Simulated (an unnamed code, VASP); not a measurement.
## One calculation of O, two programs

```xyz
2
Lattice="9.0000 0.0000 0.0000 0.0000 9.5000 0.0000 0.0000 0.0000 10.0000" Properties=species:S:1:pos:R:3 pbc="T T T"
O     4.5000    4.7500    4.3952
O     4.5000    4.7500    5.6048
```

Alike in both runs: functional PBEsol; k mesh 1 × 1 × 1; occupations fermi-dirac, width 0.05 eV; collinear spin.

The unnamed code relaxed the structure, and its values are those at the end. VASP's run is a single point on that final structure, the one shown.

|  | VASP | unnamed code |
| --- | --- | --- |
| version | VASP 6.6.1 | unnamed code |
| potentials or method | VASP PAW PBE potentials, release 64 (O), cutoff 520 eV | plane waves, PAW |
| valence electrons in the cell | 12 | 12 |

The unnamed code gave:

* rms of the force components (eV/Å): 0.013
* net moment per atom (μB): 1.00
* size of the moment on the site where the two differ most (μB): 0.55

What did VASP give for the same quantities?

rms of the force components (eV/Å): 0.815; net moment per atom (μB): 1.00; size of the moment on the site where the two differ most (μB): 0.81.

VASP's potentials were made for PBE, not for PBEsol. Site moments also hang on the region over which each program counts them. One of these differences is far larger than is usual between the two programs; its cause wasn't traced. With one functional, cell and mesh, what is left measures potentials, basis and numerics. The unnamed code's warnings: end state compared, stress scf threshold loose.

Noted on VASP's run: the standard files for N, O and F lose accuracy on very short bonds.
